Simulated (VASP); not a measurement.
Input of a VASP 6.6.1 run:

INCAR

```
  ALGO = Normal
  EDIFF = 1E-7
  EDIFFG = -0.03
  ENCUT = 500
  GGA = PS
  GGA_COMPAT = F
  IBRION = 2
  ISIF = 3
  ISMEAR = 1
  LASPH = T
  LCHARG = F
  LREAL = F
  LWAVE = F
  NELM = 120
  NELMIN = 4
  NSW = 50
  PREC = Accurate
  PSTRESS = 50.0
  SIGMA = 0.1
```

File KPOINTS:

```
k-points
0
Gamma
  7 7 4
```

File POSCAR:

```
Pb
1.0
    3.5000000000      0.0000000000      0.0000000000
   -1.7500000000      3.0310889132      0.0000000000
    0.0000000000      0.0000000000      5.7155000000
Pb
2
Direct
    0.3333333333      0.6666666667      0.2500000000
    0.6666666667      0.3333333333      0.7500000000
```

Potentials or basis: VASP PAW PBE potentials, release 64 (Pb_d).

Launch:

```sh
$ cat potpaw_PBE.64/Pb_d/POTCAR > POTCAR
$ mpirun -np 1 vasp_std > vasp.out
```

Question: Estimate the space group after relaxing (to 0.1 Å).

Answer: P6_3/mmc (No. 194).

Question: Estimate the relaxed volume.

Answer: 27.35 Å³/atom.

Question: Estimate the relaxed cell.

Answer: a = 3.418 Å, b = 3.418 Å, c = 5.407 Å, α = 90.00°, β = 90.00°, γ = 120.00°.

The path:
| step | energy change (eV) | largest force (eV/Å) | pressure (GPa) | volume (Å³) |
| --- | --- | --- | --- | --- |
| 1 | 0.0000 | 0.0000 | -0.96 | 60.63 |
| 2 | 0.2158 | 0.0000 | 10.45 | 51.26 |
| 3 | 0.0591 | 0.0000 | 5.12 | 54.60 |
| 4 | 0.0543 | 0.0000 | 5.00 | 54.67 |
| 5 | 0.0531 | 0.0000 | 4.96 | 54.71 |

Caveat: the cell is relaxed towards a set pressure, so the run minimises the enthalpy, not the energy; the PAW data sets were made with another functional, which shifts forces and pressure a little.

Cost: the PBEsol cell relaxation behind this (2 atoms in its input) took 59 s on one MPI rank of Intel Xeon 8481C. The host was shared, so the time is rough.
